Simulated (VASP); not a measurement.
Here is a VASP 6.6.1 calculation.

Contents of INCAR:

```
ALGO = Fast
EDIFF = 1E-6
ENCUT = 520
GGA = PS
ISIF = 2
ISMEAR = 0
LASPH = True
LCHARG = True
LELF = True
LREAL = False
LVHAR = True
LWAVE = False
NBANDS = 18
NELM = 60
PREC = Accurate
SIGMA = 0.15
```

Contents of KPOINTS:

```
k-points
0
Gamma
  20 20 10
```

POSCAR

```
Au
1.0
    1.4113099650     -2.5559330250      0.0000000000
    1.4113099650      2.5559330250      0.0000000000
    0.0000000000      0.0000000000      4.8931696100
Au
2
Direct
    0.6066409862      0.3933590138      0.2500000000
    0.3346720300      0.6653279700      0.7500000000
```

Potentials or basis: VASP PAW PBE potentials, release 64 (Au).

Run with:

```console
$ cat potpaw_PBE.64/Au/POTCAR > POTCAR
$ mpirun -np 1 vasp_std > vasp.out
```

Task: Predict the largest force.

Result: 0.209 eV/Å.

Task: Estimate the band gap on the k mesh.

Result: Zero (bands 11 and 12 overlap by 6.26 eV).

Stress tensor (GPa, compression positive):
```
-4.66  0.00  0.00
 0.00 -5.53  0.00
 0.00  0.00 -4.34
```

Caveat: the cell differs from its parent crystal (atom 1 (Au) moved by (+0.000, +0.300) A along x and y); the cell stands under tension; the PAW data sets were made with another functional, which shifts forces and pressure a little; spin-orbit coupling is left out, which moves the levels of the heavy elements.

Cost: the PBEsol single point behind this (2 atoms in its input) took 3.6 min of wall time on one MPI rank of Intel Xeon Platinum 8488C (Sapphire Rapids). The host was shared with other jobs, which can slow a run.
